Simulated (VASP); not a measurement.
The system is SiO2.

```
CELL_PARAMETERS angstrom
-2.47729 2.47729 3.65567
2.47729 -2.47729 3.65567
2.47729 2.47729 -3.65567
ATOMIC_POSITIONS crystal
Si 0.75000 0.25000 0.50000
Si 0.00000 0.00000 0.00000
O 0.87500 0.02821 0.65321
O 0.77821 0.12500 0.15321
O 0.97179 0.62500 0.84679
O 0.37500 0.22179 0.34679
```

```yaml
Program: VASP 6.6.1
Task: relaxation of cell and atoms
Functional: PBE
Dispersion: D3(BJ)
Potentials_or_basis: VASP PAW PBE potentials, release 64 (Si, O)
Cutoff: 600 eV
k_mesh: 8 × 8 × 8
Occupations: fermi-dirac, width 0.05 eV
Spin: no spin polarisation
```

At the start: pressure 3.0 GPa; volume 14.96 Å³/atom.

How do energy, volume and symmetry change on relaxing?

Over 15 steps the energy falls by 4.6 meV/atom and the volume is 14.66 Å³/atom (-2.0 %); space group I-42d (No. 122, to 0.1 Å) before and after.

The path:
```csv
step,energy change (eV),largest force (eV/Å),pressure (GPa),volume (Å³)
1,0.0000,0.2700,2.96,89.74
2,0.0150,0.2258,-4.09,93.38
3,-0.0166,0.0565,-0.15,91.24
4,-0.0166,0.0608,-0.09,91.21
5,-0.0172,0.0586,-0.09,91.10
6,-0.0191,0.0528,-0.08,90.76
7,-0.0222,0.0371,-0.09,90.08
8,-0.0256,0.0034,-0.18,88.74
9,-0.0258,0.0675,0.79,87.96
10,-0.0262,0.0350,0.36,88.31
11,-0.0267,0.0332,0.32,88.21
12,-0.0274,0.0271,0.23,87.94
13,-0.0275,0.0250,0.21,87.85
14,-0.0276,0.0038,-0.16,88.04
15,-0.0276,0.0071,-0.03,87.97
```

Final structure:
```
CELL_PARAMETERS angstrom
-2.44610 2.44610 3.67549
2.44610 -2.44610 3.67549
2.44610 2.44610 -3.67549
ATOMIC_POSITIONS crystal
Si 0.75000 0.25000 0.50000
Si 0.00000 0.00000 0.00000
O 0.87500 0.01275 0.63775
O 0.76275 0.12500 0.13775
O 0.98725 0.62500 0.86225
O 0.37500 0.23725 0.36225
```

Timing: the PBE+D3(BJ) cell relaxation behind this (6 atoms in its input) took 18 min of wall time on one MPI rank of virtual AMD Turin. Command: `mpirun -np 1 vasp_std > vasp.out`. The host was shared with other jobs.
